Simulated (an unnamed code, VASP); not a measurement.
## CoPdO2: VASP beside the unnamed code

```
Co Pd O
1.0
     5.02316    0.00000    0.00000
     0.00000    5.02316    0.00000
     0.00000    0.00000    5.19555
Co Pd O
2 2 4
Direct
  0.00000 0.00000 0.50000
  0.50000 0.50000 0.00000
  0.00000 0.00000 0.00000
  0.50000 0.50000 0.50000
  0.73501 0.73501 0.00000
  0.26499 0.26499 0.00000
  0.76499 0.23501 0.50000
  0.23501 0.76499 0.50000
```

Alike in both runs: functional PBE; k mesh 3 × 3 × 3; occupations gaussian, width 0.15 eV; collinear spin.

The unnamed code relaxed the structure, and its values are those at the end. VASP's run is a single point on that final structure, the one shown.

|  | VASP | unnamed code |
| --- | --- | --- |
| version | VASP 6.6.1 | unnamed code |
| potentials or method | VASP PAW PBE potentials, release 64 (Co, Pd, O) | scalar-relativistic, plane waves, PAW |
| plane-wave cutoff (eV) | 520 | 420 |
| valence electrons in the cell | 62 | 94 |

```csv
,VASP,unnamed code,unnamed code less VASP
gap on the k mesh at the Fermi level (eV),none,none,-
pressure (GPa),-0.2,0.1,+0.31
rms of the force components (eV/Å),0.009,0.001,-0.0076
net moment per atom (μB),0.45,0.46,+0.004
size of the moment on the site where the two differ most (μB),1.50,1.32,-0.185
```

Site moments also hang on the region over which each program counts them. A gap of «none» marks a metal or a gap that the smearing closes. With one functional, cell and mesh, what is left measures potentials, basis and numerics. VASP's potentials hold 62 valence electrons a cell and the unnamed code's 94, so a difference there can come from the potentials and not from the codes. The unnamed code's warnings: seeded moment not kept.

The k mesh is coarse, so the values compare programs but aren't converged.

How long it took:

|  | VASP | unnamed code |
| --- | --- | --- |
| wall time | not given | 83 s |
| run on | 1 core | 1 thread |
| processor | Intel Xeon Platinum 8259CL (Skylake/Cascade Lake) | Arm Neoverse V1 |
| launch command | `mpirun -np 1 vasp_std > vasp.out` | `dft run input.yaml --threads 1 --pin off --max-ram 2560MiB --backend cpu --events-out ev --progress --plain --runs-dir out` |

Each run was timed once on a host shared with other jobs, which can slow it. The unnamed code's time covers its whole relaxation, of 10 steps. The unnamed code was a development build.
